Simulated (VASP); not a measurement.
## P: relaxation of cell and atoms with r2SCAN+D4

The system is P.

```xyz
2
Lattice="1.7257 0.9963 3.1297 -1.7257 0.9963 3.1297 0.0000 -1.9927 3.1297" Properties=species:S:1:pos:R:3 pbc="T T T"
P     0.0000    0.0000    7.2570
P     0.0000    0.0000    2.1321
```

```
Program                : VASP 6.6.1
Task                   : relaxation of cell and atoms
Functional             : r2SCAN
Dispersion             : D4
Potentials or basis    : VASP PAW PBE potentials, release 64 (P)
Cutoff                 : 600 eV
k mesh                 : 9 × 9 × 9
Occupations            : fermi-dirac, width 0.05 eV
Spin                   : no spin polarisation
Dipole correction      : no
Further INCAR settings : ALGO = Normal; EDIFF = 1e-06; IBRION = 2; EDIFFG = -0.01; NSW = 60; ISIF = 3
```

```json
{
 "Relaxed volume": "15.74 Å³/atom",
 "Relaxed cell": "a = 3.653 Å, b = 3.653 Å, c = 3.653 Å, α = 56.26°, β = 56.26°, γ = 56.26°",
 "Space group after relaxing (to 0.1 Å)": "R-3m (No. 166)",
 "Energy gained by relaxing": "1.8 meV/atom",
 "Ionic steps": "9",
 "Pressure after relaxing": "0.0 GPa",
 "Largest force after relaxing": "0.008 eV/Å",
 "Band gap on the k mesh": "zero (bands 5 and 6 overlap by 0.75 eV)",
 "Dispersion energy per atom": "-0.173 eV"
}
```

Forces on the atoms (eV/Å):
```
P    0.000  0.000  0.008
P    0.000  0.000 -0.008
```

Stress tensor (GPa, compression positive):
```
-0.01  0.00  0.00
 0.00 -0.01  0.00
 0.00  0.00 -0.10
```

Step by step:
| step | energy change (eV) | largest force (eV/Å) | pressure (GPa) | volume (Å³) |
| --- | --- | --- | --- | --- |
| 1 | 0.0000 | 0.0502 | -1.31 | 32.29 |
| 2 | -0.0015 | 0.1116 | 0.55 | 31.67 |
| 3 | -0.0018 | 0.0649 | -0.03 | 31.86 |
| 4 | -0.0025 | 0.0487 | -0.01 | 31.77 |
| 5 | -0.0034 | 0.0043 | 0.11 | 31.49 |
| 6 | -0.0035 | 0.0086 | 0.16 | 31.42 |
| 7 | -0.0035 | 0.0064 | 0.14 | 31.43 |
| 8 | -0.0035 | 0.0117 | -0.19 | 31.53 |
| 9 | -0.0035 | 0.0082 | -0.04 | 31.49 |

Final structure:
```yaml
crystal:
  lattice:
    - [1.72229, 0.99436, 3.06416]
    - [-1.72229, 0.99436, 3.06416]
    - [0.00000, -1.98873, 3.06416]
  atoms:
    - { symbol: P, position: [0.77180, 0.77180, 0.77180] }
    - { symbol: P, position: [0.22820, 0.22820, 0.22820] }
```

Levels at points of the mesh, in eV from the Fermi level:
```tsv
k point	band 1	band 2	band 3	band 4	band 5	band 6	band 7	band 8	band 9
(0.00, 0.00, 0.00)	-17.74	-3.50	-3.46	-3.38	-3.38	1.47	2.76	2.76	5.89
```

Wall time 5.9 min on 1 thread of AMD EPYC 9R45 (Zen 5), with other jobs on the host, peak memory 0.16 GiB.

Caveat: the PAW data sets were made with another functional, which shifts forces and pressure a little.
